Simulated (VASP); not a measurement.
# P2C2O (I4/mmm) in VASP: single point with PBE+D3(BJ)

Aim: the single point of P2C2O with PBE+D3(BJ).

All numbers are computed with VASP 6.6.1; they aren't measurements. Logs are shortened: lines on timing, memory, paths and dates and some standing lists are left out, and cuts for length are marked.

## 1. The cell of the first run

Symmetry: I4/mmm, No. 139, tetragonal system. Conventional cell: a = 3.574 Å, b = 3.574 Å, c = 11.376 Å, α = 90.00°, β = 90.00°, γ = 90.00°. Within 2.7 Å of P (site symmetry 4mm) lie 4 C at 2.06 Å. C (site symmetry -4m2) has 4 P at 2.06 Å and 4 C at 2.53 Å within 2.7 Å. Within 4.1 Å of O (site symmetry 4/mmm) lie 10 P at 3.11 to 3.87 Å and 8 C at 3.36 Å and 4 O at 3.57 Å.

The cell was generated, and may not be a known phase.

## 2. Single point, PBE+D3(BJ)

Input file INCAR:

```
SYSTEM = P2C2O
PREC     = Accurate       ! precision mode
ENCUT    = 600            ! plane-wave cutoff, eV
EDIFF    = 1E-6           ! SCF threshold, eV
ISMEAR   = 0              ! smearing method
SIGMA    = 0.1            ! smearing width, eV
LREAL    = .False.        ! projectors in reciprocal space
LASPH    = .True.         ! aspherical terms in the spheres
NELM     = 120            ! most SCF steps
ALGO     = Normal         ! electronic algorithm
ISIF     = 2              ! what is computed and relaxed
LWAVE    = .False.        ! write WAVECAR
LCHARG   = .False.        ! write CHGCAR
GGA      = PE             ! functional
IVDW     = 12             ! dispersion correction
NBANDS   = 20             ! bands
GGA_COMPAT= .False.
```

Input file KPOINTS:

```
regular mesh
0
Gamma
  6 6 6
  0 0 0
```

Input file POSCAR:

```
P2C2O
1.0
   -1.7871570000      1.7871570000      5.6882228400
    1.7871570000     -1.7871570000      5.6882228400
    1.7871570000      1.7871570000     -5.6882228400
P C O
2 2 1
Direct
    0.6600390700      0.6600390700      0.0000000000
    0.3399609300      0.3399609300      0.0000000000
    0.7500000000      0.2500000000      0.5000000000
    0.2500000000      0.7500000000      0.5000000000
    0.0000000000      0.0000000000      0.0000000000
```

Potentials or basis: VASP PAW PBE potentials, release 64 (P, C, O).

The run is started by

```console
cat potpaw_PBE.64/P/POTCAR potpaw_PBE.64/C/POTCAR potpaw_PBE.64/O/POTCAR > POTCAR
mpirun -np 1 vasp_std > vasp.out
```

OUTCAR:

```text
SYSTEM = P2C2O
   PREC = Accurate
   ENCUT = 600
   EDIFF = 1E-6
   ISMEAR = 0
   LREAL = .False.
   LASPH = .True.
   NELM = 120
   ISIF = 2
   GGA = PE
   IVDW = 12
 IVDW          = 12

 ion  position               nearest neighbor table
   1  0.660  0.660  0.000-   4 2.06   3 2.06   3 2.06   4 2.06
   2  0.340  0.340  0.000-   3 2.06   4 2.06   4 2.06   3 2.06
   3  0.750  0.250  0.500-   2 2.06   1 2.06   2 2.06   1 2.06
   4  0.250  0.750  0.500-   2 2.06   1 2.06   2 2.06   1 2.06
   5  0.000  0.000  0.000-

  LATTYP: Found a body centered tetragonal cell.
 ALAT       =     3.5743140000
 C/A-ratio  =     3.1828333157

  Lattice vectors:

 A1 = (  -1.7871570000,   1.7871570000,   5.6882228400)
 A2 = (   1.7871570000,  -1.7871570000,   5.6882228400)
 A3 = (   1.7871570000,   1.7871570000,  -5.6882228400)

Analysis of symmetry for initial positions (statically):
=====================================================================
 Subroutine PRICEL returns:
 Original cell was already a primitive cell.

 Routine SETGRP: Setting up the symmetry group for a
 body centered tetragonal supercell.

 Subroutine GETGRP returns: Found 16 space group operations
 (whereof 16 operations were pure point group operations)
 out of a pool of 16 trial point group operations.

The static configuration has the point symmetry D_4h.

Analysis of symmetry for dynamics (positions and initial velocities):
=====================================================================
 Subroutine PRICEL returns:
 Original cell was already a primitive cell.

 Routine SETGRP: Setting up the symmetry group for a
 body centered tetragonal supercell.

 Subroutine GETGRP returns: Found 16 space group operations
 (whereof 16 operations were pure point group operations)
 out of a pool of 16 trial point group operations.

The dynamic configuration has the point symmetry D_4h.

 Subroutine INISYM returns: Found 16 space group operations
 (whereof 16 operations are pure point group operations),
 and found     1 'primitive' translations

----------------------------------------------------------------------------------------

                                     Primitive cell

  volume of cell :      72.6711

  direct lattice vectors                    reciprocal lattice vectors
    -1.787157000  1.787157000  5.688222840     0.000000000  0.279773965  0.087900916
     1.787157000 -1.787157000  5.688222840     0.279773965  0.000000000  0.087900916
     1.787157000  1.787157000 -5.688222840     0.279773965  0.279773965  0.000000000

  length of vectors
     6.224446912  6.224446912  6.224446912     0.293257639  0.293257639  0.395660136

  position of ions in fractional coordinates (direct lattice)
     0.660039070  0.660039070  0.000000000
     0.339960930  0.339960930  0.000000000
     0.750000000  0.250000000  0.500000000
     0.250000000  0.750000000  0.500000000
     0.000000000  0.000000000  0.000000000

  ion indices of the primitive-cell ions
   primitive index   ion index
                 1           1
                 2           2
                 3           3
                 4           4
                 5           5

----------------------------------------------------------------------------------------

 KPOINTS: regular mesh

Automatic generation of k-mesh.
 Grid dimensions read from file:
 generate k-points for:    6    6    6

 Generating k-lattice:

  Cartesian coordinates                     Fractional coordinates (reciprocal lattice)
     0.000000000  0.046628994  0.014650153     0.166666667  0.000000000  0.000000000
     0.046628994  0.000000000  0.014650153     0.000000000  0.166666667  0.000000000
     0.046628994  0.046628994  0.000000000     0.000000000  0.000000000  0.166666667

  Length of vectors
     0.048876273  0.048876273  0.065943356

  Shift w.r.t. Gamma in fractional coordinates (k-lattice)
     0.000000000  0.000000000  0.000000000

 Subroutine IBZKPT returns following result:
 ===========================================

 Found     30 irreducible k-points:

 Following reciprocal coordinates:
            Coordinates               Weight
  0.000000  0.000000  0.000000      1.000000
  0.166667  0.000000  0.000000      8.000000
  0.333333  0.000000 -0.000000      8.000000
  0.500000  0.000000  0.000000      4.000000
  0.166667  0.166667 -0.000000      8.000000
  0.333333  0.166667 -0.000000     16.000000
[... 16 lines left out ...]
 -0.333333 -0.333333  0.166667      8.000000
 -0.166667 -0.333333  0.166667      8.000000
 [... further k-points ...]
   k-points           NKPTS =     30   k-points in BZ     NKDIM =     30   number of bands    NBANDS=     20
   number of dos      NEDOS =    301   number of ions     NIONS =      5
   total plane-waves  NPLWV = 125000
   dimension x,y,z NGX =    50 NGY =   50 NGZ =   50
   dimension x,y,z NGXF=   100 NGYF=  100 NGZF=  100
   ions per type =               2   2   1
   NGX,Y,Z   is equivalent  to a cutoff of  13.35, 13.35, 13.35 a.u.
   NGXF,Y,Z  is equivalent  to a cutoff of  26.71, 26.71, 26.71 a.u.
 SYSTEM =  P2C2O
   PREC   = accura    normal or accurate (medium, high low for compatibility)
   ISTART =      0    job   : 0-new  1-cont  2-samecut
   ICHARG =      2    charge: 1-file 2-atom 10-const
   ISPIN  =      1    spin polarized calculation?
   LNONCOLLINEAR =      F non collinear calculations
   LSORBIT =      F    spin-orbit coupling
   LASPH  =      T    aspherical Exc in radial PAW
   ENCUT  =  600.0 eV  44.10 Ry    6.64 a.u.  12.43 12.43 12.43*2*pi/ulx,y,z
   NELM   =    120;   NELMIN=  2; NELMDL= -5     # of ELM steps
   EDIFF  = 0.1E-05   stopping-criterion for ELM
   LREAL  =      F    real-space projection
   EDIFFG = 0.1E-04   stopping-criterion for IOM
   NSW    =      0    number of steps for IOM
   IBRION =     -1    ionic relax: 0-MD 1-quasi-New 2-CG
   NFREE  =      0    steps in history (QN), initial steepest desc. (CG)
   ISIF   =      2    stress and relaxation
   ISYM   =      2    0-nonsym 1-usesym 2-fastsym
   POTIM  = 0.5000    time-step for ionic-motion
   TEBEG  =    0.0;   TEEND  =   0.0 temperature during run
   PSTRESS=    0.0 pullay stress
   NELECT =      24.0000    total number of electrons
   NUPDOWN=      -1.0000    fix difference up-down
   EMIN   =  10.00;   EMAX   =-10.00  energy-range for DOS
   EFERMI =   0.00;   METHOD = LEGACY
   ISMEAR =     0;   SIGMA  =   0.10  broadening in eV -4-tet -1-fermi 0-gaus
   EFERMI_NEDOS =   21; number of points for ismear=-14 and -15
   IALGO  =     38    algorithm
   IMIX   =      4    mixing-type and parameters
     AMIX     =   0.40;   BMIX     =  1.00
     AMIX_MAG =   1.60;   BMIX_MAG =  1.00
  volume/ion in A,a.u.               =      14.53        98.08
  Fermi-wavevector in a.u.,A,eV,Ry     =   1.131596  2.138406 17.422377  1.280509
  Thomas-Fermi vector in A             =   2.268295
   LORBIT       =      0    0 simple, 1 ext, 2 COOP (PROOUT), +10 PAW based schemes
   GGA     = PE    functional components
   LHFCALC =     F    Hartree Fock is set to
   AEXX    =    0.0000 exact exchange contribution
   IVDW    =    12    specifies the selected vdW correction
   LEPSILON=     F    determine dielectric tensor
   LRPA    =     F    only Hartree local field effects (RPA)
 non-spin polarized calculation
 Gauss-broadening in eV      SIGMA  =   0.10
  energy-cutoff  :      600.00
  volume of cell :       72.67
 maximum number of plane-waves:      2443
 NGX is ok and might be reduce to    50

 number of electron      24.0000000 magnetization

 Free energy of the ion-electron system (eV)
  ---------------------------------------------------
  ext. energy  EPLUGINS =         0.00000000
  ---------------------------------------------------
  free energy    TOTEN  =       -26.27816246 eV

  energy without entropy =      -26.24583345  energy(sigma->0) =      -26.26199796

 E-fermi :   2.9410     XC(G=0):  -9.7566

 val. band max:        2.9109461756   @ k =  -0.3333   0.3333   0.1667
 cond. band min:       2.9415671445   @ k =   0.0000   0.0000   0.0000
 fundamental gap:      0.0306209689
 Fermi energy:         2.9409530635

 k-point     1 :       0.0000    0.0000    0.0000
  band No.  band energies     occupation
      1     -13.0522      2.00000
      2     -12.0167      2.00000
      3      -7.0055      2.00000
      4      -4.4989      2.00000
      5      -3.0658      2.00000
      6      -3.0658      2.00000
[... 12 lines left out ...]
     19       9.8688      0.00000
     20       9.8688      0.00000

 k-point     2 :       0.1667    0.0000    0.0000
  band No.  band energies     occupation
      1     -12.8082      2.00000
      2     -11.9767      2.00000
      3      -7.2598      2.00000
      4      -5.5694      2.00000
      5      -2.8186      2.00000
      6      -1.9138      2.00000
[... 12 lines left out ...]
     19       9.7192      0.00000
     20       9.8271      0.00000

 k-point     3 :       0.3333    0.0000   -0.0000
  band No.  band energies     occupation
      1     -12.2841      2.00000
      2     -11.6716      2.00000
      3      -8.8251      2.00000
      4      -5.3160      2.00000
      5      -2.7007      2.00000
      6      -2.0952      2.00000
[... 12 lines left out ...]
     19       9.7054      0.00000
     20      10.4602      0.00000

 k-point     4 :       0.5000    0.0000    0.0000
  band No.  band energies     occupation
      1     -12.1424      2.00000
      2     -10.5370      2.00000
      3     -10.4887      2.00000
      4      -4.3033      2.00000
      5      -4.0373      2.00000
      6      -0.9690      2.00000
[... 12 lines left out ...]
     19       9.8048      0.00000
     20      10.1191      0.00000

 k-point     5 :       0.1667    0.1667   -0.0000
  band No.  band energies     occupation
      1     -12.5656      2.00000
      2     -11.9391      2.00000
      3      -7.1828      2.00000
      4      -6.3352      2.00000
      5      -3.3093      2.00000
      6      -1.7306      2.00000
[... 12 lines left out ...]
     19       9.2955      0.00000
     20       9.8188      0.00000

 k-point     6 :       0.3333    0.1667   -0.0000
  band No.  band energies     occupation
      1     -12.1890      2.00000
      2     -11.4833      2.00000
      3      -8.5702      2.00000
      4      -6.0588      2.00000
      5      -3.1942      2.00000
      6      -2.8211      2.00000
[... 12 lines left out ...]
     19       9.5294      0.00000
     20      10.2978      0.00000

 k-point     7 :       0.5000    0.1667    0.0000
  band No.  band energies     occupation
      1     -12.1188      2.00000
      2     -10.2678      2.00000
      3     -10.2300      2.00000
      4      -4.8840      2.00000
      5      -4.7630      2.00000
      6      -1.9434      2.00000
[... 12 lines left out ...]
     19       9.7170      0.00000
     20      10.1162      0.00000
[... 277 lines left out ...]
 k-point    20 :       0.5000    0.5000    0.1667
  band No.  band energies     occupation
      1     -12.0921      2.00000
      2     -10.7450      2.00000
      3      -7.8126      2.00000
      4      -7.7946      2.00000
      5      -4.7947      2.00000
      6      -2.6265      2.00000
[... 12 lines left out ...]
     19      10.3066      0.00000
     20      10.3588      0.00000

 k-point    21 :      -0.3333    0.5000    0.1667
  band No.  band energies     occupation
      1     -12.1459      2.00000
      2     -11.5315      2.00000
      3      -8.5899      2.00000
      4      -6.0830      2.00000
      5      -3.0985      2.00000
      6      -2.8279      2.00000
[... 12 lines left out ...]
     19       9.5260      0.00000
     20      10.4949      0.00000

 k-point    22 :      -0.1667    0.5000    0.1667
  band No.  band energies     occupation
      1     -12.2107      2.00000
      2     -11.7538      2.00000
      3      -8.8479      2.00000
      4      -5.3397      2.00000
      5      -2.4989      2.00000
      6      -2.1042      2.00000
[... 12 lines left out ...]
     19       9.1864      0.00000
     20      10.6670      0.00000

 k-point    23 :      -0.3333   -0.3333    0.1667
  band No.  band energies     occupation
      1     -12.4512      2.00000
      2     -12.0725      2.00000
      3      -7.2146      2.00000
      4      -6.3401      2.00000
      5      -3.2720      2.00000
      6      -1.5020      2.00000
[... 12 lines left out ...]
     19       9.2304      0.00000
     20       9.5728      0.00000

 k-point    24 :      -0.1667   -0.3333    0.1667
  band No.  band energies     occupation
      1     -12.7332      2.00000
      2     -12.0729      2.00000
      3      -7.2764      2.00000
      4      -5.5616      2.00000
      5      -2.8271      2.00000
      6      -1.8927      2.00000
[... 12 lines left out ...]
     19       9.6062      0.00000
     20       9.6090      0.00000

 [... further k-points ...]

------------------------ aborting loop because EDIFF is reached ----------------------------------------

 Edisp (eV)   -0.95250

 E8    (eV) :    -0.3244

  FORCE on cell =-STRESS in cart. coord.  units (eV):
  Direction    XX          YY          ZZ          XY          YZ          ZX
  --------------------------------------------------------------------------------------
  -------------------------------------------------------------------------------------
  Total     -10.05580   -10.05580    -7.03714     0.00000     0.00000     0.00000
  in kB    -221.69973  -221.69973  -155.14755     0.00000     0.00000     0.00000
  external pressure =     -199.52 kB  Pullay stress =        0.00 kB

 VOLUME and BASIS-vectors are now :
 -----------------------------------------------------------------------------
  energy-cutoff  :      600.00
  volume of cell :       72.67
      direct lattice vectors                 reciprocal lattice vectors
    -1.787157000  1.787157000  5.688222840     0.000000000  0.279773965  0.087900916
     1.787157000 -1.787157000  5.688222840     0.279773965  0.000000000  0.087900916
     1.787157000  1.787157000 -5.688222840     0.279773965  0.279773965  0.000000000

 POSITION                                       TOTAL-FORCE (eV/Angst)
 -----------------------------------------------------------------------------------
      0.00000      0.00000      7.50890         0.000000      0.000000      1.008225
      0.00000      0.00000      3.86755        -0.000000     -0.000000     -1.008225
      0.00000      1.78716      2.84411        -0.000000     -0.000000     -0.000000
      1.78716      0.00000      2.84411        -0.000000     -0.000000      0.000000
      0.00000      0.00000      0.00000        -0.000000     -0.000000     -0.000000
 -----------------------------------------------------------------------------------
    total drift:                               -0.000000     -0.000000     -0.000000

  FREE ENERGIE OF THE ION-ELECTRON SYSTEM (eV)
  ---------------------------------------------------
  free  energy   TOTEN  =       -27.2306617325 eV

  energy  without entropy=      -27.1983327258  energy(sigma->0) =      -27.21449723
```

Wall time 2.9 min (1 thread of Intel Xeon 8481C, shared host); peak memory 0.34 GiB.

What came out:

| Property | Result |
| --- | --- |
| Free energy | -27.2307 eV |
| Pressure | -20.0 GPa |
| Largest force | 1.008 eV/Å |
| Band gap on the k mesh | zero (bands 12 and 13 overlap by 0.25 eV) |
| Dispersion energy per atom | -0.191 eV |

Forces on the atoms (eV/Å):
```
P    0.000  0.000  1.008
P    0.000  0.000 -1.008
C    0.000  0.000  0.000
C    0.000  0.000  0.000
O    0.000  0.000  0.000
```

Caveat: the stress differs along the axes, from -22 to -16 GPa; semilocal functionals underestimate gaps, and a narrow one can read as zero; forces of over 1 eV/Å act on the atoms, so gaps and moduli don't describe the material at rest.

The gap in the log of VASP goes by the Fermi energy; the results here count the filled bands.